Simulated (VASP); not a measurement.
# CdTe (R3m) in VASP: single point with PBE

Aim: the single point of CdTe with PBE.

Program: VASP 6.6.1. These are calculated values, not measurements. Logs are shortened: lines on timing, memory, paths and dates and some standing lists are left out, and cuts for length are marked.

### 1 The cell of the first run

It takes space group R3m (No. 160, trigonal). Conventional cell: a = 4.636 Å, b = 4.636 Å, c = 11.356 Å, α = 90.00°, β = 90.00°, γ = 120.00°. Te (site symmetry 3m) has 4 Cd at 2.82 to 2.85 Å within 3.7 Å. Cd (site symmetry 3m) has 4 Te at 2.82 to 2.85 Å within 3.7 Å.

### 2 Single point, PBE

The input, INCAR:

```
SYSTEM = CdTe
  PREC = Accurate
  ENCUT = 500
  EDIFF = 1E-6
  ISMEAR = -1
  SIGMA = 0.01
  LREAL = .FALSE.
  LASPH = .TRUE.
  NELM = 120
  ALGO = Normal
  ISIF = 2
  LWAVE = .FALSE.
  LCHARG = .FALSE.
  GGA = PE
  NBANDS = 16
  GGA_COMPAT = .FALSE.
```

The input, KPOINTS:

```
Automatic mesh
0
Gamma
  3 3 3
  0.25 0.25 0.25
```

The input, POSCAR:

```
CdTe
1.0
    0.0000000000      3.2781244367      3.2781244367
    3.2781244367      0.0000000000      3.2781244367
    3.2781244367      3.2781244367      0.0000000000
Te Cd
1 1
Direct
    0.7507976750      0.7507976750      0.7507976750
    0.9992023250      0.9992023250      0.9992023250
```

Potentials or basis: VASP PAW PBE potentials, release 64 (Te, Cd).

Started as:

```sh
> cat potpaw_PBE.64/Te/POTCAR potpaw_PBE.64/Cd/POTCAR > POTCAR
> mpirun -np 1 vasp_std > vasp.out
```

OUTCAR:

```text
SYSTEM = CdTe
   PREC = Accurate
   ENCUT = 500
   EDIFF = 1E-6
   ISMEAR = -1
   LREAL = .FALSE.
   LASPH = .TRUE.
   NELM = 120
   ISIF = 2
   GGA = PE

 ion  position               nearest neighbor table
   1  0.751  0.751  0.751-   2 2.82   2 2.85   2 2.85   2 2.85
   2  0.999  0.999  0.999-   1 2.82   1 2.85   1 2.85   1 2.85

  LATTYP: Found a face centered cubic cell.
 ALAT       =     6.5562488734

  Lattice vectors:

 A1 = (   0.0000000000,   3.2781244367,   3.2781244367)
 A2 = (   3.2781244367,   0.0000000000,   3.2781244367)
 A3 = (   3.2781244367,   3.2781244367,   0.0000000000)

Analysis of symmetry for initial positions (statically):
=====================================================================
 Subroutine PRICEL returns:
 Original cell was already a primitive cell.

 Routine SETGRP: Setting up the symmetry group for a
 face centered cubic supercell.

 Subroutine GETGRP returns: Found  6 space group operations
 (whereof  6 operations were pure point group operations)
 out of a pool of 48 trial point group operations.

The static configuration has the point symmetry C_3v.

Analysis of symmetry for dynamics (positions and initial velocities):
=====================================================================
 Subroutine PRICEL returns:
 Original cell was already a primitive cell.

 Routine SETGRP: Setting up the symmetry group for a
 face centered cubic supercell.

 Subroutine GETGRP returns: Found  6 space group operations
 (whereof  6 operations were pure point group operations)
 out of a pool of 48 trial point group operations.

The dynamic configuration has the point symmetry C_3v.

 Subroutine INISYM returns: Found  6 space group operations
 (whereof  6 operations are pure point group operations),
 and found     1 'primitive' translations

----------------------------------------------------------------------------------------

                                     Primitive cell

  volume of cell :      70.4541

  direct lattice vectors                    reciprocal lattice vectors
     0.000000000  3.278124437  3.278124437    -0.152526242  0.152526242  0.152526242
     3.278124437  0.000000000  3.278124437     0.152526242 -0.152526242  0.152526242
     3.278124437  3.278124437  0.000000000     0.152526242  0.152526242 -0.152526242

  length of vectors
[... 80 lines left out ...]
   ENCUT  =  500.0 eV  36.75 Ry    6.06 a.u.   8.45  8.45  8.45*2*pi/ulx,y,z
   NELM   =    120;   NELMIN=  2; NELMDL= -5     # of ELM steps
   EDIFF  = 0.1E-05   stopping-criterion for ELM
   LREAL  =      F    real-space projection
   EDIFFG = 0.1E-04   stopping-criterion for IOM
   NSW    =      0    number of steps for IOM
   IBRION =     -1    ionic relax: 0-MD 1-quasi-New 2-CG
   NFREE  =      0    steps in history (QN), initial steepest desc. (CG)
   ISIF   =      2    stress and relaxation
   ISYM   =      2    0-nonsym 1-usesym 2-fastsym
   POTIM  = 0.5000    time-step for ionic-motion
   TEBEG  =    0.0;   TEEND  =   0.0 temperature during run
   PSTRESS=    0.0 pullay stress
   NELECT =      18.0000    total number of electrons
   NUPDOWN=      -1.0000    fix difference up-down
   EMIN   =  10.00;   EMAX   =-10.00  energy-range for DOS
   EFERMI =   0.00;   METHOD = LEGACY
   ISMEAR =    -1;   SIGMA  =   0.01  broadening in eV -4-tet -1-fermi 0-gaus
   EFERMI_NEDOS =   21; number of points for ismear=-14 and -15
   IALGO  =     38    algorithm
   IMIX   =      4    mixing-type and parameters
     AMIX     =   0.40;   BMIX     =  1.00
     AMIX_MAG =   1.60;   BMIX_MAG =  1.00
  volume/ion in A,a.u.               =      35.23       237.72
  Fermi-wavevector in a.u.,A,eV,Ry     =   1.038796  1.963040 14.682005  1.079097
  Thomas-Fermi vector in A             =   2.173297
   LORBIT       =      0    0 simple, 1 ext, 2 COOP (PROOUT), +10 PAW based schemes
   GGA     = PE    functional components
   LHFCALC =     F    Hartree Fock is set to
   AEXX    =    0.0000 exact exchange contribution
   IVDW    =     0    specifies the selected vdW correction
   LEPSILON=     F    determine dielectric tensor
   LRPA    =     F    only Hartree local field effects (RPA)
 non-spin polarized calculation
  energy-cutoff  :      500.00
  volume of cell :       70.45
 maximum number of plane-waves:      1810
 NGX is ok and might be reduce to    36
   NGX = 17   NGY = 17   NGZ = 17

 number of electron      18.0000004 magnetization

 Free energy of the ion-electron system (eV)
  ---------------------------------------------------
  ext. energy  EPLUGINS =         0.00000000
  ---------------------------------------------------
  free energy    TOTEN  =        -4.69748418 eV

  energy without entropy =       -4.69748418  energy(sigma->0) =       -4.69748418

 E-fermi :   2.3044     XC(G=0):  -8.4147

 val. band max:        2.0201393518   @ k =   0.0833   0.0000   0.0000
 cond. band min:       3.3070564292   @ k =   0.0833   0.0000   0.0000
 fundamental gap:      1.2869170774
 Fermi energy:         2.3043667174

 k-point     1 :       0.0833    0.0833    0.0833
  band No.  band energies     occupation
      1      -8.8799      2.00000
      2      -6.1284      2.00000
      3      -6.1284      2.00000
      4      -6.1257      2.00000
      5      -5.9045      2.00000
      6      -5.9045      2.00000
[... 433 lines left out ...]
      3      -6.0457      2.00000
      4      -5.9153      2.00000
      5      -5.9046      2.00000
      6      -5.5150      2.00000
[... 8 lines left out ...]
     15      10.6232      0.00000
     16      13.0328      0.00000

 [... further k-points ...]

------------------------ aborting loop because EDIFF is reached ----------------------------------------

  FORCE on cell =-STRESS in cart. coord.  units (eV):
  Direction    XX          YY          ZZ          XY          YZ          ZX
  --------------------------------------------------------------------------------------
  -------------------------------------------------------------------------------------
  Total        0.7016446      0.7016446      0.7016446      0.0594753      0.0594753      0.0594753
  in kB       15.9559049     15.9559049     15.9559049      1.3525119      1.3525119      1.3525119
  external PRESSURE =      15.9559049 kB  Pullay stress =       0.0000000 kB

 VOLUME and BASIS-vectors are now :
 -----------------------------------------------------------------------------
  energy-cutoff  :      500.00
  volume of cell :       70.45
      direct lattice vectors                 reciprocal lattice vectors
     0.000000000  3.278124437  3.278124437    -0.152526242  0.152526242  0.152526242
     3.278124437  0.000000000  3.278124437     0.152526242 -0.152526242  0.152526242
     3.278124437  3.278124437  0.000000000     0.152526242  0.152526242 -0.152526242

 POSITION                                       TOTAL-FORCE (eV/Angst)
 -----------------------------------------------------------------------------------
      4.92242      4.92242      4.92242        -0.045594     -0.045594     -0.045594
      6.55102      6.55102      6.55102         0.045594      0.045594      0.045594
 -----------------------------------------------------------------------------------
    total drift:                                0.000196      0.000196      0.000196

  FREE ENERGIE OF THE ION-ELECTRON SYSTEM (eV)
  ---------------------------------------------------
  free  energy   TOTEN  =        -4.6974841766 eV

  energy  without entropy=       -4.6974841766  energy(sigma->0) =       -4.69748418
```

OSZICAR:

```text
N       E                     dE             d eps       ncg     rms          rms(c)
DAV:   1     0.992585195494E+02    0.99259E+02   -0.80291E+03   896   0.938E+02
DAV:   2    -0.135042277348E+01   -0.10061E+03   -0.95819E+02  1080   0.233E+02
DAV:   3    -0.491304173245E+01   -0.35626E+01   -0.35581E+01  1064   0.457E+01
DAV:   4    -0.494727392025E+01   -0.34232E-01   -0.34231E-01  1344   0.387E+00
DAV:   5    -0.494738463848E+01   -0.11072E-03   -0.11072E-03  1136   0.192E-01    0.522E+00
DAV:   6    -0.471263000349E+01    0.23475E+00   -0.39634E-01  1064   0.726E+00    0.435E+00
DAV:   7    -0.469565057359E+01    0.16979E-01   -0.11669E-01  1048   0.216E+00    0.172E+00
DAV:   8    -0.469693457117E+01   -0.12840E-02   -0.11225E-02   944   0.119E+00    0.469E-01
DAV:   9    -0.469737518808E+01   -0.44062E-03   -0.11268E-03  1024   0.351E-01    0.104E-01
DAV:  10    -0.469743596130E+01   -0.60773E-04   -0.12657E-04  1128   0.115E-01    0.597E-02
DAV:  11    -0.469748508980E+01   -0.49129E-04   -0.98976E-05  1008   0.638E-02    0.394E-02
DAV:  12    -0.469748417664E+01    0.91316E-06   -0.38607E-06  1088   0.157E-02
   1 F= -.46974842E+01 E0= -.46974842E+01  d E =-.120148E-13
```

stdout:

```text
POSCAR found type information on POSCAR TeCd
 POSCAR found :  2 types and       2 ions
 scaLAPACK will be used
 LDA part: xc-table for (Slater+PW92), standard interpolation
 POSCAR, INCAR and KPOINTS ok, starting setup
 FFT: planning ... GRIDC
 FFT: planning ... GRID_SOFT
 FFT: planning ... GRID
 WAVECAR not read
 entering main loop
```

Run time: 13 s. Hardware: 1 thread of Intel Xeon 6975P-C (Granite Rapids), shared host; peak memory 0.21 GiB.

What came out:

```yaml
Free_energy: -4.6975 eV
Pressure: 1.6 GPa
Largest_force: 0.079 eV/Å
Band_gap_on_the_k_mesh: 1.29 eV
```

Forces in eV/Å, atoms in the order of the input:
```
Te  -0.046 -0.046 -0.046
Cd   0.046  0.046  0.046
```

Stress tensor (GPa, compression positive):
```
1.60 0.14 0.14
0.14 1.60 0.14
0.14 0.14 1.60
```

Caveat: spin-orbit coupling is left out, which moves the levels of the heavy elements; a shifted mesh leaves out Γ, where band edges can lie. A k mesh can miss the band edges.
